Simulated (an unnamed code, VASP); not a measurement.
## TaC in VASP and in the unnamed code

```xyz
2
Lattice="0.0000 2.2069 2.2069 2.2069 0.0000 2.2069 2.2069 2.2069 0.0000" Properties=species:S:1:pos:R:3 pbc="T T T"
Ta    0.0000    0.0000    0.0000
C     2.2069    2.2069    2.2069
```

Alike in both runs: functional LDA; k mesh 16 × 16 × 16; occupations gaussian, width 0.1 eV; no spin polarisation.

The unnamed code relaxed the structure, and its values are those at the end. VASP's run is a single point on that final structure, the one shown.

|  | VASP | unnamed code |
| --- | --- | --- |
| version | VASP 6.6.1 | unnamed code |
| potentials or method | VASP PAW LDA potentials, release 64 (Ta_pv, C) | scalar-relativistic, plane waves, PAW |
| plane-wave cutoff (eV) | 600 | 420 |
| valence electrons in the cell | 15 | 17 |

```csv
,VASP,unnamed code,unnamed code less VASP
gap on the k mesh at the Fermi level (eV),none,none,-
pressure (GPa),1.8,0.0,-1.76
```

LDA's correlation is that of Perdew and Zunger in VASP and of Perdew and Wang (1992) in the unnamed code. A gap of «none» marks a metal or a gap that the smearing closes. VASP's potentials hold 15 valence electrons a cell and the unnamed code's 17, so a difference there can come from the potentials and not from the codes.

Spin-orbit coupling is off throughout.

Run times:

|  | VASP | unnamed code |
| --- | --- | --- |
| wall time | not given | 7.5 s |
| run on | 1 core | 1 thread |
| processor | Intel Xeon 8259CL | Intel Xeon Platinum 8488C (Sapphire Rapids) |
| launch command | `mpirun -np 1 vasp_std > vasp.out` | `dft run input.yaml --threads 1 --pin off --max-ram 3072MiB --backend cpu --events-out ev --progress --plain --runs-dir out` |

Each time is that of a single run on a shared host, so it is rough. The unnamed code's time covers its whole relaxation, of 4 steps. The unnamed code was a development build.
